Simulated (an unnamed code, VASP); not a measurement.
One calculation of CaAlO, two programs

The input INCAR:

```
ALGO     = Normal         # electronic algorithm
EDIFF    = 1E-7           # SCF threshold, eV
ENCUT    = 520            # plane-wave cutoff, eV
GGA      = PE             # functional
ISIF     = 2              # what is computed and relaxed
ISMEAR   = 0              # smearing method
LASPH    = True           # aspherical terms in the spheres
LCHARG   = True           # write CHGCAR
LELF     = True           # ELF
LREAL    = False          # projectors in reciprocal space
LVHAR    = True         
LWAVE    = False          # write WAVECAR
NBANDS   = 16             # bands
NELM     = 60             # most SCF steps
PREC     = Accurate       # precision mode
SIGMA    = 0.1            # smearing width, eV
```

Contents of KPOINTS:

```
k-points
0
Gamma
  6 6 6
```

POSCAR

```
CaAlO
1.0
   -2.0817174000      2.3272057800      2.6876287600
    2.0817174000     -2.3272057800      2.6876287600
    2.0817174000      2.3272057800     -2.6876287600
Ca Al O
1 1 1
Direct
    0.0000000000      0.5000000000      0.5000000000
    0.5000000000      0.5000000000      0.0000000000
    0.5000000000      0.0000000000      0.5000000000
```

Input for the unnamed code:

```yaml
crystal:
  lattice:
    - [-2.0817174, 2.32720578, 2.68762876]
    - [2.0817174, -2.32720578, 2.68762876]
    - [2.0817174, 2.32720578, -2.68762876]
  atoms:
    - { symbol: Ca, position: [0.0, 0.5, 0.5] }
    - { symbol: Al, position: [0.5, 0.5, 0.0] }
    - { symbol: O, position: [0.5, 0.0, 0.5] }
basis:
  ecutwfc: 420
kpoints:
  mp_grid: { grid: [6, 6, 6] }
hamiltonian:
  xc: pbe
scf:
  occupations: { method: gaussian, width: 0.1 }
  lower_state_search: "off"
output:
  forces: true
  stress: true
  eigenvalues: true
```

Alike in both runs: task single point; functional PBE; k mesh 6 × 6 × 6; occupations gaussian, width 0.1 eV; no spin polarisation.

|  | VASP | unnamed code |
| --- | --- | --- |
| version | VASP 6.6.1 | unnamed code |
| potentials or method | VASP PAW PBE potentials, release 64 (Ca_sv, Al, O) | scalar-relativistic, plane waves, PAW |
| plane-wave cutoff (eV) | 520 | 420 |
| valence electrons in the cell | 19 | 19 |

The unnamed code gave:

- gap on the k mesh at the Fermi level (eV): none
- pressure (GPa): 11.6
- traceless stress, the component that is largest in VASP (GPa): 46.35

Problem. What did VASP give for the same quantities?

Solution. gap on the k mesh at the Fermi level (eV): none; pressure (GPa): 11.7; traceless stress, the component that is largest in VASP (GPa): 46.34.

A gap of «none» marks a metal or a gap that the smearing closes. With one functional, cell and mesh, what is left measures potentials, basis and numerics.

How long it took:

|  | unnamed code | VASP |
| --- | --- | --- |
| wall time | 4.7 s | not given |
| run on | 1 thread | 1 core |
| processor | Intel Xeon at 2.5 GHz (Skylake/Cascade Lake) | Intel Xeon 6975P-C (Granite Rapids) |
| launch command | `dft run input.yaml --threads 1 --pin off --max-ram 2560MiB --backend cpu --events-out ev --progress --plain --runs-dir out` | `mpirun -np 1 vasp_std > vasp.out` |

Each run was timed once on a shared host, so it is rough. A time includes anything else that the run computed. The unnamed code was a development build. These times show the scale of the cost.
